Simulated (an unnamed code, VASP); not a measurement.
## Hf4C in VASP and in the unnamed code

```
CELL_PARAMETERS angstrom
6.02167 0.00000 0.00000
-3.01083 5.21492 0.00000
0.00000 0.00000 4.09861
ATOMIC_POSITIONS crystal
Hf 0.50000 0.00000 0.00000
Hf 0.00000 0.50000 0.00000
Hf 0.50000 0.50000 0.00000
Hf 0.00000 0.00000 0.00000
C 0.00000 0.00000 0.50000
```

Alike in both runs: task relaxation of cell and atoms; functional PBE; k mesh 6 × 6 × 10; occupations gaussian, width 0.1 eV; no spin polarisation.

```csv
,VASP,unnamed code
version,VASP 6.6.1,unnamed code
potentials or method,"VASP PAW PBE potentials, release 64 (Hf_pv, C)","scalar-relativistic, plane waves, PAW"
plane-wave cutoff (eV),600,420
valence electrons in the cell,44,108
```

The unnamed code gave:

| Item | Value |
| --- | --- |
| gap on the k mesh at the Fermi level, each at its own relaxed structure (eV) | none |
| relaxed volume (Å³/atom) | 25.76 |
| relaxed length of the cell vector where the two differ most in proportion (Å) | 4.096 |

Q: What did VASP give for the same quantities?

A: gap on the k mesh at the Fermi level, each at its own relaxed structure (eV): none; relaxed volume (Å³/atom): 25.75; relaxed length of the cell vector where the two differ most in proportion (Å): 4.111.

A gap of «none» marks a metal or a gap that the smearing closes. VASP's potentials hold 44 valence electrons a cell and the unnamed code's 108, so a difference there can come from the potentials and not from the codes.

Spin-orbit coupling is off throughout.

Run times:

|  | VASP | unnamed code |
| --- | --- | --- |
| wall time | not given | 217 s |
| run on | 1 core | 1 thread |
| processor | Intel Xeon 6975P-C (Granite Rapids) | Intel Xeon at 2.5 GHz (Skylake/Cascade Lake) |
| launch command | `mpirun -np 1 vasp_std > vasp.out` | `dft run input.yaml --threads 1 --pin off --max-ram 2560MiB --backend cpu --events-out ev --progress --plain --runs-dir out` |

Each run was timed once on a host shared with other jobs, which can slow it. The unnamed code's time covers its whole relaxation, of 4 steps. The unnamed code was a development build. These times show the scale of the cost.
